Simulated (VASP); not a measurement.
Input of a VASP 6.6.1 run:

File INCAR:

```
SYSTEM = MgSe
ALGO = Normal
DIPOL = 0.5 0.5 0.500
EDIFF = 1E-6
ENCUT = 520
GGA = PE
GGA_COMPAT = .False.
IDIPOL = 3
ISIF = 2
ISMEAR = 0
IVDW = 12
LASPH = .True.
LCHARG = .True.
LDIPOL = .True.
LELF = .True.
LREAL = .False.
LVACPOTAV = .True.
LVHAR = .True.
LWAVE = .False.
NBANDS = 11
NELM = 120
NELMDL = -8
PREC = Accurate
SIGMA = 0.02
```

Contents of KPOINTS:

```
k-points
0
Gamma
  6 6 1
  0 0 0
```

The input POSCAR:

```
MgSe
1.0
    3.9730000000      0.0000000000      0.0000000000
   -1.9865000000      3.4407189292      0.0000000000
    0.0000000000      0.0000000000     28.0000000000
Mg Se
1 1
Direct
    0.3333333333      0.6666666667      0.5051071429
    0.6666666667      0.3333333333      0.4948928571
```

Potentials or basis: VASP PAW PBE potentials, release 64 (Mg, Se).

The run is started by

```sh
$ cat potpaw_PBE.64/Mg/POTCAR potpaw_PBE.64/Se/POTCAR > POTCAR
$ mpirun -np 1 vasp_std > vasp.out
```

(1) Predict the band gap on the k mesh.

(2) What does it give for the dispersion energy per atom?

(3) Predict the largest force.

Results:

(1) 3.48 eV (least direct gap 3.64 eV).

(2) -0.145 eV.

(3) 0.295 eV/Å.

The PBE+D3(BJ) single point behind this (2 atoms in its input) took 1.7 min (wall time) on one MPI rank of Intel Xeon 8481C. The host was shared with other jobs, which can slow a run.
